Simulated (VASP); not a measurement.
A run of VASP 6.6.1 is set up as follows.

The input INCAR:

```
PREC = Accurate
ENCUT = 600
EDIFF = 1E-8
ISMEAR = -1
SIGMA = 0.15
LREAL = F
LASPH = T
NELM = 120
ALGO = Normal
ISIF = 2
LWAVE = F
LCHARG = F
GGA = PS
IBRION = 8
NSW = 1
GGA_COMPAT = F
KPAR = 4
```

Contents of KPOINTS:

```
regular mesh
0
Gamma
  12 12 4
```

Contents of POSCAR:

```
Ga2O
1.0
    2.9305135521      0.0000000000      0.0000000000
   -1.4652567761      2.5378991823      0.0000000000
    0.0000000000      0.0000000000     10.9435922678
Ga O
4 2
Direct
    0.0000000000      0.0000000000      0.3900372497
    0.0000000000      0.0000000000      0.6099627503
    0.6666666667      0.3333333333      0.1036424274
    0.3333333333      0.6666666667      0.8963575726
    0.6666666667      0.3333333333      0.3048861929
    0.3333333333      0.6666666667      0.6951138071
```

Potentials or basis: VASP PAW PBE potentials, release 64 (Ga_d, O).

The run is started by

```sh
$ cat potpaw_PBE.64/Ga_d/POTCAR potpaw_PBE.64/O/POTCAR > POTCAR
$ mpirun -np 4 vasp_std > vasp.out
```

Q: Estimate the highest phonon frequency at Γ, LO-TO splitting left out.

A: 422 cm⁻¹.

Phonon frequencies in cm⁻¹ (negative: imaginary):
```tsv
q point	frequencies
(0.000, 0.000, 0.000)	-1 -1 -1 24 24 53 53 69 69 127 148 225 406 410 410 421 422 422
```

Caveat: the cell stands under pressure or tension, which shifts response properties.

Cost: the PBEsol phonon run behind this needed 15 min of wall time on 4 MPI ranks of Intel Xeon 6975P-C (Granite Rapids). The host was shared with other jobs.
